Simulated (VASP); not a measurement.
Here is a VASP 6.6.1 calculation.

File INCAR:

```
ALGO = Normal
EDIFF = 1E-6
ENCUT = 500
GGA = PE
GGA_COMPAT = False
ISIF = 2
ISMEAR = 0
LASPH = True
LCHARG = True
LELF = True
LREAL = False
LVHAR = True
LWAVE = False
NBANDS = 26
NELM = 120
PREC = Accurate
SIGMA = 0.2
```

Contents of KPOINTS:

```
k-points
0
Gamma
  4 4 4
```

POSCAR

```
Si5Ge
1.0
    4.9651324883      0.0000000000      0.0000000000
   -2.4825662441      4.2999308680      0.0000000000
    0.0000000000      0.0000000000      4.6566580640
Si Ge
5 1
Direct
    0.5000000000      0.0000000000      0.5000000000
    0.5000000000      0.5000000000      0.5000000000
    0.0000000000      0.5000000000      0.5000000000
    0.3333333333      0.6666666667      0.0000000000
    0.6666666667      0.3333333333      0.0000000000
    0.0000000000      0.0000000000      0.0000000000
```

Potentials or basis: VASP PAW PBE potentials, release 64 (Si, Ge_d).

The run is started by

```sh
$ cat potpaw_PBE.64/Si/POTCAR potpaw_PBE.64/Ge_d/POTCAR > POTCAR
$ mpirun -np 1 vasp_std > vasp.out
```

(1) What does it give for the pressure?

(2) Predict the band gap on the k mesh.

Answers

(1) -0.1 GPa.

(2) zero (bands 17 and 18 overlap by 4.16 eV).

Caveat: the k points lie up to 0.37 Å⁻¹ apart, too coarse for converged energies and pressures of a metal.

Time and hardware: the PBE single point behind this (6 atoms in its input) took 30 s of wall time on one MPI rank of Intel Xeon 8259CL. The host was shared with other jobs, which can slow a run.
